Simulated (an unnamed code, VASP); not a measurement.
## Ti in VASP and in the unnamed code

```
CELL_PARAMETERS angstrom
0.00000 2.00377 2.10653
2.00377 0.00000 2.10653
2.00377 2.00377 0.00000
ATOMIC_POSITIONS crystal
Ti 0.00000 0.00000 0.00000
```

Change from the starting cell: strain -0.025 along x and y, +0.025 along z, atoms carried along.

Alike in both runs: task single point; functional r2SCAN; k mesh 26 × 26 × 26; occupations gaussian, width 0.15 eV; no spin polarisation.

|  | VASP | unnamed code |
| --- | --- | --- |
| version | VASP 6.6.1 | unnamed code |
| potentials or method | VASP PAW PBE potentials, release 64 (Ti_sv) | scalar-relativistic, plane waves, PAW |
| plane-wave cutoff (eV) | 520 | 500 |
| valence electrons in the cell | 12 | 12 |

```tsv
	VASP	unnamed code	unnamed code less VASP
gap on the k mesh at the Fermi level (eV)	none	none	-
pressure (GPa)	3.4	3.0	-0.38
traceless stress, the component that is largest in VASP (GPa)	-1.07	-1.05	+0.014
```

VASP's potentials were made for PBE, not for r2SCAN. A gap of «none» marks a metal or a gap that the smearing closes.

How long it took:

- unnamed code: 6.8 s of wall time on 2 threads of an Intel Xeon 6975P-C (Granite Rapids), started by `dft run input.yaml --threads 2 --pin off --max-ram 5120MiB --backend cpu --events-out ev --progress --plain --runs-dir out`.

Each run was timed once on a shared host, so it is rough. A run may also have computed things that aren't shown. The unnamed code was a development build.
